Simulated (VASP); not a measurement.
# MoSe3 (Pm-3m) in VASP: single point with PBE

Aim: the single point of MoSe3 with PBE.

Program: VASP 6.6.1. These are calculated values, not measurements. Logs are shortened: lines on timing, memory, paths and dates and some standing lists are left out, and cuts for length are marked.

### Step 1. The cell of the first run

Symmetry: Pm-3m, No. 221, cubic system. The conventional cell has a = 4.977 Å, b = 4.977 Å, c = 4.977 Å, α = 90.00°, β = 90.00°, γ = 90.00°. Within 3.3 Å of Mo (site symmetry m-3m) lie 6 Se at 2.49 Å. Se (site symmetry 4/mmm) has 2 Mo at 2.49 Å within 3.3 Å.

The cell was generated, and may not be a known phase.

### Step 2. Single point, PBE, collinear spin

File INCAR:

```
SYSTEM = MoSe3
ALGO = Normal
EDIFF = 1E-6
ENCUT = 500
GGA = PE
GGA_COMPAT = .False.
ISIF = 2
ISMEAR = 0
ISPIN = 2
LASPH = .True.
LCHARG = .False.
LMAXMIX = 4
LORBIT = 11
LREAL = .False.
LWAVE = .False.
MAGMOM = 1 0 0 0
NBANDS = 28
NELM = 200
PREC = Accurate
SIGMA = 0.15
```

File KPOINTS:

```
k-points
0
Gamma
  3 3 3
  0 0 0
```

File POSCAR:

```
MoSe3
1.0
    4.9767087400      0.0000000000      0.0000000000
    0.0000000000      4.9767087400      0.0000000000
    0.0000000000      0.0000000000      4.9767087400
Mo Se
1 3
Direct
    0.0000000000      0.0000000000      0.0000000000
    0.5000000000      0.0000000000      0.0000000000
    0.0000000000      0.5000000000      0.0000000000
    0.0000000000      0.0000000000      0.5000000000
```

Potentials or basis: VASP PAW PBE potentials, release 64 (Mo_sv, Se).

Started as:

```bash
$ cat potpaw_PBE.64/Mo_sv/POTCAR potpaw_PBE.64/Se/POTCAR > POTCAR
$ mpirun -np 1 vasp_std > vasp.out
```

OUTCAR:

```text
SYSTEM = MoSe3
   EDIFF = 1E-6
   ENCUT = 500
   GGA = PE
   ISIF = 2
   ISMEAR = 0
   ISPIN = 2
   LASPH = .True.
   LORBIT = 11
   LREAL = .False.
   NELM = 200
   PREC = Accurate

 ion  position               nearest neighbor table
   1  0.000  0.000  0.000-   2 2.49   3 2.49   4 2.49   4 2.49   3 2.49   2 2.49
   2  0.500  0.000  0.000-   1 2.49   1 2.49
   3  0.000  0.500  0.000-   1 2.49   1 2.49
   4  0.000  0.000  0.500-   1 2.49   1 2.49

  LATTYP: Found a simple cubic cell.
 ALAT       =     4.9767087400

  Lattice vectors:

 A1 = (   4.9767087400,   0.0000000000,   0.0000000000)
 A2 = (   0.0000000000,   4.9767087400,   0.0000000000)
 A3 = (   0.0000000000,   0.0000000000,   4.9767087400)

Analysis of symmetry for initial positions (statically):
=====================================================================
 Subroutine PRICEL returns:
 Original cell was already a primitive cell.

 Routine SETGRP: Setting up the symmetry group for a
 simple cubic supercell.

 Subroutine GETGRP returns: Found 48 space group operations
 (whereof 48 operations were pure point group operations)
 out of a pool of 48 trial point group operations.

The static configuration has the point symmetry O_h .

Analysis of symmetry for dynamics (positions and initial velocities):
=====================================================================
 Subroutine PRICEL returns:
 Original cell was already a primitive cell.

 Routine SETGRP: Setting up the symmetry group for a
 simple cubic supercell.

 Subroutine GETGRP returns: Found 48 space group operations
 (whereof 48 operations were pure point group operations)
 out of a pool of 48 trial point group operations.

The dynamic configuration has the point symmetry O_h .

Analysis of structural, dynamic, and magnetic symmetry:
=====================================================================
 Subroutine PRICEL returns:
 Original cell was already a primitive cell.

 Routine SETGRP: Setting up the symmetry group for a
 simple cubic supercell.

 Subroutine GETGRP returns: Found 48 space group operations
 (whereof 48 operations were pure point group operations)
 out of a pool of 48 trial point group operations.

The overall configuration has the point symmetry O_h .

 Subroutine INISYM returns: Found 48 space group operations
 (whereof 48 operations are pure point group operations),
 and found     1 'primitive' translations

----------------------------------------------------------------------------------------

                                     Primitive cell

  volume of cell :     123.2613

  direct lattice vectors                    reciprocal lattice vectors
     4.976708740  0.000000000  0.000000000     0.200936011  0.000000000  0.000000000
     0.000000000  4.976708740  0.000000000     0.000000000  0.200936011  0.000000000
     0.000000000  0.000000000  4.976708740     0.000000000  0.000000000  0.200936011

  length of vectors
     4.976708740  4.976708740  4.976708740     0.200936011  0.200936011  0.200936011

  position of ions in fractional coordinates (direct lattice)
     0.000000000  0.000000000  0.000000000
     0.500000000  0.000000000  0.000000000
     0.000000000  0.500000000  0.000000000
     0.000000000  0.000000000  0.500000000

  ion indices of the primitive-cell ions
   primitive index   ion index
                 1           1
                 2           2
                 3           3
                 4           4

----------------------------------------------------------------------------------------

 KPOINTS: k-points

Automatic generation of k-mesh.
 Grid dimensions read from file:
 generate k-points for:    3    3    3

 Generating k-lattice:

  Cartesian coordinates                     Fractional coordinates (reciprocal lattice)
     0.066978670  0.000000000  0.000000000     0.333333333  0.000000000  0.000000000
     0.000000000  0.066978670  0.000000000     0.000000000  0.333333333  0.000000000
     0.000000000  0.000000000  0.066978670     0.000000000  0.000000000  0.333333333

  Length of vectors
     0.066978670  0.066978670  0.066978670

  Shift w.r.t. Gamma in fractional coordinates (k-lattice)
     0.000000000  0.000000000  0.000000000

 Subroutine IBZKPT returns following result:
 ===========================================

 Found      4 irreducible k-points:

 Following reciprocal coordinates:
            Coordinates               Weight
  0.000000  0.000000  0.000000      1.000000
  0.333333  0.000000  0.000000      6.000000
  0.333333  0.333333  0.000000     12.000000
  0.333333  0.333333  0.333333      8.000000
   k-points           NKPTS =      4   k-points in BZ     NKDIM =      4   number of bands    NBANDS=     28
   number of dos      NEDOS =    301   number of ions     NIONS =      4
   total plane-waves  NPLWV =  46656
   dimension x,y,z NGX =    36 NGY =   36 NGZ =   36
   dimension x,y,z NGXF=    72 NGYF=   72 NGZF=   72
   ions per type =               1   3
   NGX,Y,Z   is equivalent  to a cutoff of  12.03, 12.03, 12.03 a.u.
   NGXF,Y,Z  is equivalent  to a cutoff of  24.05, 24.05, 24.05 a.u.
 SYSTEM =  MoSe3
   PREC   = accura    normal or accurate (medium, high low for compatibility)
   ISTART =      0    job   : 0-new  1-cont  2-samecut
   ICHARG =      2    charge: 1-file 2-atom 10-const
   ISPIN  =      2    spin polarized calculation?
   LNONCOLLINEAR =      F non collinear calculations
   LSORBIT =      F    spin-orbit coupling
   LASPH  =      T    aspherical Exc in radial PAW
   ENCUT  =  500.0 eV  36.75 Ry    6.06 a.u.   9.07  9.07  9.07*2*pi/ulx,y,z
   NELM   =    200;   NELMIN=  2; NELMDL= -5     # of ELM steps
   EDIFF  = 0.1E-05   stopping-criterion for ELM
   LREAL  =      F    real-space projection
   EDIFFG = 0.1E-04   stopping-criterion for IOM
   NSW    =      0    number of steps for IOM
   IBRION =     -1    ionic relax: 0-MD 1-quasi-New 2-CG
   NFREE  =      0    steps in history (QN), initial steepest desc. (CG)
   ISIF   =      2    stress and relaxation
   ISYM   =      2    0-nonsym 1-usesym 2-fastsym
   POTIM  = 0.5000    time-step for ionic-motion
   TEBEG  =    0.0;   TEEND  =   0.0 temperature during run
   PSTRESS=    0.0 pullay stress
   NELECT =      32.0000    total number of electrons
   NUPDOWN=      -1.0000    fix difference up-down
   EMIN   =  10.00;   EMAX   =-10.00  energy-range for DOS
   EFERMI =   0.00;   METHOD = LEGACY
   ISMEAR =     0;   SIGMA  =   0.15  broadening in eV -4-tet -1-fermi 0-gaus
   EFERMI_NEDOS =   21; number of points for ismear=-14 and -15
   IALGO  =     38    algorithm
   IMIX   =      4    mixing-type and parameters
     AMIX     =   0.40;   BMIX     =  1.00
     AMIX_MAG =   1.60;   BMIX_MAG =  1.00
  volume/ion in A,a.u.               =      30.82       207.95
  Fermi-wavevector in a.u.,A,eV,Ry     =   1.044358  1.973550 14.839643  1.090683
  Thomas-Fermi vector in A             =   2.179107
   LORBIT       =     11    0 simple, 1 ext, 2 COOP (PROOUT), +10 PAW based schemes
   GGA     = PE    functional components
   LHFCALC =     F    Hartree Fock is set to
   AEXX    =    0.0000 exact exchange contribution
   IVDW    =     0    specifies the selected vdW correction
   LEPSILON=     F    determine dielectric tensor
   LRPA    =     F    only Hartree local field effects (RPA)
 spin polarized calculation
 Gauss-broadening in eV      SIGMA  =   0.15
  energy-cutoff  :      500.00
  volume of cell :      123.26
 maximum number of plane-waves:      3145
   NGX = 19   NGY = 19   NGZ = 19

 number of electron      32.0000001 magnetization      -0.0042023

 number of electron      32.0000001 magnetization       0.0213855

 Free energy of the ion-electron system (eV)
  ---------------------------------------------------
  ext. energy  EPLUGINS =         0.00000000
  ---------------------------------------------------
  free energy    TOTEN  =       -20.47416094 eV

  energy without entropy =      -20.38770475  energy(sigma->0) =      -20.43093285

 E-fermi :   2.1663     XC(G=0):  -8.2192

 val. band max:        2.1263077495   @ k =   0.3333   0.3333   0.0000
 cond. band min:       2.2129503385   @ k =   0.0000   0.0000   0.0000
 fundamental gap:      0.0866425890
 Fermi energy:         2.1663353476

 spin component 1

 k-point     1 :       0.0000    0.0000    0.0000
  band No.  band energies     occupation
      1     -60.0581      1.00000
      2     -34.1302      1.00000
      3     -34.1302      1.00000
      4     -34.1302      1.00000
      5     -11.5069      1.00000
      6     -10.2658      1.00000
[... 20 lines left out ...]
     27      11.4119      0.00000
     28      11.4119      0.00000

 k-point     2 :       0.3333    0.0000    0.0000
  band No.  band energies     occupation
      1     -60.0582      1.00000
      2     -34.1315      1.00000
      3     -34.1300      1.00000
      4     -34.1300      1.00000
      5     -11.2319      1.00000
      6     -10.2625      1.00000
[... 20 lines left out ...]
     27      11.0872      0.00000
     28      11.6206      0.00000

 k-point     3 :       0.3333    0.3333    0.0000
  band No.  band energies     occupation
      1     -60.0583      1.00000
      2     -34.1313      1.00000
      3     -34.1313      1.00000
      4     -34.1298      1.00000
      5     -10.9330      1.00000
      6     -10.2400      1.00000
[... 20 lines left out ...]
     27      11.3576      0.00000
     28      11.5438      0.00000

 k-point     4 :       0.3333    0.3333    0.3333
  band No.  band energies     occupation
      1     -60.0584      1.00000
      2     -34.1311      1.00000
      3     -34.1311      1.00000
      4     -34.1311      1.00000
      5     -10.5979      1.00000
      6     -10.2166      1.00000
[... 20 lines left out ...]
     27      11.7354      0.00000
     28      11.7354      0.00000
 Fermi energy:         2.1663353476

 spin component 2

 k-point     1 :       0.0000    0.0000    0.0000
  band No.  band energies     occupation
      1     -60.0559      1.00000
      2     -34.1279      1.00000
      3     -34.1279      1.00000
      4     -34.1279      1.00000
      5     -11.5022      1.00000
      6     -10.2605      1.00000
[... 20 lines left out ...]
     27      11.4145      0.00000
     28      11.4145      0.00000

 k-point     2 :       0.3333    0.0000    0.0000
  band No.  band energies     occupation
      1     -60.0560      1.00000
      2     -34.1292      1.00000
      3     -34.1277      1.00000
      4     -34.1277      1.00000
      5     -11.2272      1.00000
      6     -10.2572      1.00000
[... 20 lines left out ...]
     27      11.0903      0.00000
     28      11.6235      0.00000

 k-point     3 :       0.3333    0.3333    0.0000
  band No.  band energies     occupation
      1     -60.0561      1.00000
      2     -34.1290      1.00000
      3     -34.1290      1.00000
      4     -34.1275      1.00000
      5     -10.9281      1.00000
      6     -10.2347      1.00000
[... 20 lines left out ...]
     27      11.3610      0.00000
     28      11.5452      0.00000

 k-point     4 :       0.3333    0.3333    0.3333
  band No.  band energies     occupation
      1     -60.0562      1.00000
      2     -34.1288      1.00000
      3     -34.1288      1.00000
      4     -34.1288      1.00000
      5     -10.5928      1.00000
      6     -10.2114      1.00000
[... 20 lines left out ...]
     27      11.7386      0.00000
     28      11.7386      0.00000

------------------------ aborting loop because EDIFF is reached ----------------------------------------

  FORCE on cell =-STRESS in cart. coord.  units (eV):
  Direction    XX          YY          ZZ          XY          YZ          ZX
  --------------------------------------------------------------------------------------
  -------------------------------------------------------------------------------------
  Total       -0.0181939     -0.0181939     -0.0181939     -0.0000000      0.0000000      0.0000000
  in kB       -0.2364886     -0.2364886     -0.2364886     -0.0000000      0.0000000      0.0000000
  external PRESSURE =      -0.2364886 kB  Pullay stress =       0.0000000 kB

 VOLUME and BASIS-vectors are now :
 -----------------------------------------------------------------------------
  energy-cutoff  :      500.00
  volume of cell :      123.26
      direct lattice vectors                 reciprocal lattice vectors
     4.976708740  0.000000000  0.000000000     0.200936011  0.000000000  0.000000000
     0.000000000  4.976708740  0.000000000     0.000000000  0.200936011  0.000000000
     0.000000000  0.000000000  4.976708740     0.000000000  0.000000000  0.200936011

 POSITION                                       TOTAL-FORCE (eV/Angst)
 -----------------------------------------------------------------------------------
      0.00000      0.00000      0.00000         0.000000      0.000000      0.000000
      2.48835      0.00000      0.00000         0.000000      0.000000      0.000000
      0.00000      2.48835      0.00000         0.000000      0.000000      0.000000
      0.00000      0.00000      2.48835         0.000000      0.000000      0.000000
 -----------------------------------------------------------------------------------
    total drift:                                0.000000      0.000000     -0.000000

  FREE ENERGIE OF THE ION-ELECTRON SYSTEM (eV)
  ---------------------------------------------------
  free  energy   TOTEN  =       -20.4741609445 eV

  energy  without entropy=      -20.3877047543  energy(sigma->0) =      -20.43093285

 total charge

# of ion       s       p       d       tot
------------------------------------------
    1        2.264   6.194   3.771  12.229
    2        1.467   2.313   0.034   3.814
    3        1.467   2.313   0.034   3.814
    4        1.467   2.313   0.034   3.814
--------------------------------------------------
tot          6.665  13.132   3.874  23.671

 magnetization (x)

# of ion       s       p       d       tot
------------------------------------------
    1       -0.000  -0.000   0.003   0.003
    2        0.000   0.005   0.000   0.005
    3        0.000   0.005   0.000   0.005
    4        0.000   0.005   0.000   0.005
--------------------------------------------------
tot          0.001   0.014   0.003   0.018
```

Run time: 44 s. Hardware: 1 thread of Intel Xeon (Emerald Rapids), shared host; peak memory 0.24 GiB.

What came out:

- Free energy: -20.4742 eV
- Pressure: 0.0 GPa
- Band gap on the k mesh: zero (filled and empty bands overlap)
- Net moment: 0.02 μB per cell
- Valence electrons inside the program's atomic spheres: Mo 12.23; Se 3.81

Caveat: the k points lie up to 0.42 Å⁻¹ apart, too coarse for converged energies and pressures of a metal.

The gap in the log of VASP goes by the Fermi energy; the results here count the filled bands.